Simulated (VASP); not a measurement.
Ga2AsP, 4 atoms in the cell. It takes space group P-4m2 (No. 115, tetragonal). Conventional cell: a = 3.851 Å, b = 3.851 Å, c = 5.440 Å, α = 90.00°, β = 90.00°, γ = 90.00°. P (site symmetry -4m2) has 4 Ga at 2.33 Å within 3.1 Å. Ga (site symmetry 2mm) has 2 P at 2.33 Å and 2 As at 2.38 Å within 3.1 Å. As (site symmetry -4m2) has 4 Ga at 2.38 Å within 3.1 Å. 

| Quantity | Value |
| --- | --- |
| Program | VASP 6.6.1 |
| Task | single point |
| Functional | r2SCAN |
| Potentials or basis | VASP PAW PBE potentials, release 64 (P, Ga_d, As) |
| Cutoff | 520 eV |
| k mesh | 6 × 6 × 4 |
| Occupations | gaussian, width 0.01 eV |
| Spin | no spin polarisation |
| Dipole correction | no |
| Further INCAR settings | ALGO = Normal; EDIFF = 1e-06; NBANDS = 26 |

Potentials or basis: VASP PAW PBE potentials, release 64 (P, Ga_d, As).

Command:

```sh
$ cat potpaw_PBE.64/P/POTCAR potpaw_PBE.64/Ga_d/POTCAR potpaw_PBE.64/As/POTCAR > POTCAR
$ cp INCAR.step1 INCAR
$ mpirun -np 1 vasp_std > vasp.out
$ cp INCAR.step2 INCAR
$ mpirun -np 1 vasp_std > vasp.out
```

Hardware: 1 thread of Intel(R) Xeon(R) 6975P-C (Granite Rapids) (shared host).

Task: How long does it take, and how much memory?

Result: It took 3.4 min on 1 thread of Intel(R) Xeon(R) 6975P-C (Granite Rapids) (shared host), peak memory 0.22 GiB. Counts: k points 30.
